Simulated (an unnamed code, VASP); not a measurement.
**One calculation of W, two programs**

```
W
1.0
     3.16469    0.00000    0.00000
     0.00000    3.16469    0.00000
     0.00000    0.00000   32.40579
W
12
Direct
  0.00000 0.00000 0.23144
  0.50000 0.50000 0.28027
  0.00000 0.00000 0.32910
  0.50000 0.50000 0.37793
  0.00000 0.00000 0.42676
  0.50000 0.50000 0.47559
  0.00000 0.00000 0.52441
  0.50000 0.50000 0.57324
  0.00000 0.00000 0.62207
  0.50000 0.50000 0.67090
  0.00000 0.00000 0.71973
  0.50000 0.50000 0.76856
```

Alike in both runs: task single point; functional LDA; k mesh 16 × 16 × 1; no spin polarisation.

```csv
,VASP,unnamed code
version,VASP 6.6.1,unnamed code
potentials or method,"VASP PAW LDA potentials, release 64 (W_sv)","scalar-relativistic, plane waves, PAW"
plane-wave cutoff (eV),520,425
occupations,"methfessel-paxton of order 1, width 0.2 eV","cold, width 0.2 eV"
valence electrons in the cell,168,168
```

|  | VASP | unnamed code | unnamed code less VASP |
| --- | --- | --- | --- |
| rms of the force components (eV/Å) | 0.621 | 0.647 | +0.0262 |

LDA's correlation is that of Perdew and Zunger in VASP and of Perdew and Wang (1992) in the unnamed code. Atom by atom the forces differ by 0.030 eV/Å (rms over components).

Neither program's run includes spin-orbit coupling.

Run times:

|  | VASP | unnamed code |
| --- | --- | --- |
| wall time | not given | 51 s |
| run on | 2 cores (one MPI rank each) | 4 threads |
| processor | Intel Xeon Platinum 8488C (Sapphire Rapids) | Intel Xeon at 2.5 GHz (Skylake/Cascade Lake) |
| launch command | `mpirun -np 2 vasp_std > vasp.out` | `dft run input.yaml --threads 4 --pin off --max-ram 14336MiB --backend cpu --events-out ev --progress --plain --runs-dir out` |

Each run was timed once on a shared host, so it is rough. A run may also have computed things that aren't shown. The unnamed code was a development build.
